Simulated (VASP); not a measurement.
Input of a VASP 6.6.1 run:

INCAR

```
SYSTEM = Pb
PREC = Accurate ; ENCUT = 520
EDIFF = 1E-6 ; ISMEAR = 0
SIGMA = 0.15 ; LREAL = .False.
LASPH = .True. ; NELM = 100
ALGO = Fast ; ISIF = 2
LWAVE = .False. ; LCHARG = .True.
GGA = PS ; LELF = .True.
LVHAR = .True. ; NBANDS = 13
```

KPOINTS

```
Automatic mesh
0
Gamma
  18 18 18
  0 0 0
```

File POSCAR:

```
Pb
1.0
   -1.7637649577      1.7637649577      2.4939636501
    1.7637649577     -1.7637649577      2.4939636501
    1.7637649577      1.7637649577     -2.4939636501
Pb
1
Direct
    0.0000000000      0.0000000000      0.0000000000
```

Potentials or basis: VASP PAW PBE potentials, release 64 (Pb_d).

Run with:

```console
$ cat potpaw_PBE.64/Pb_d/POTCAR > POTCAR
$ mpirun -np 1 vasp_std > vasp.out
```

(1) Estimate the band gap on the k mesh.

(2) What does it give for the pressure?

Answers

(1) zero (bands 7 and 8 overlap by 8.74 eV).

(2) -1.5 GPa.

Caveat: the PAW data sets were made with another functional, which shifts forces and pressure a little; spin-orbit coupling is left out, which moves the levels of the heavy elements.

Timing: the PBEsol single point behind this took 82 s of wall time on one MPI rank of Intel Xeon 6975P-C (Granite Rapids). The host was shared with other jobs, which can slow a run.
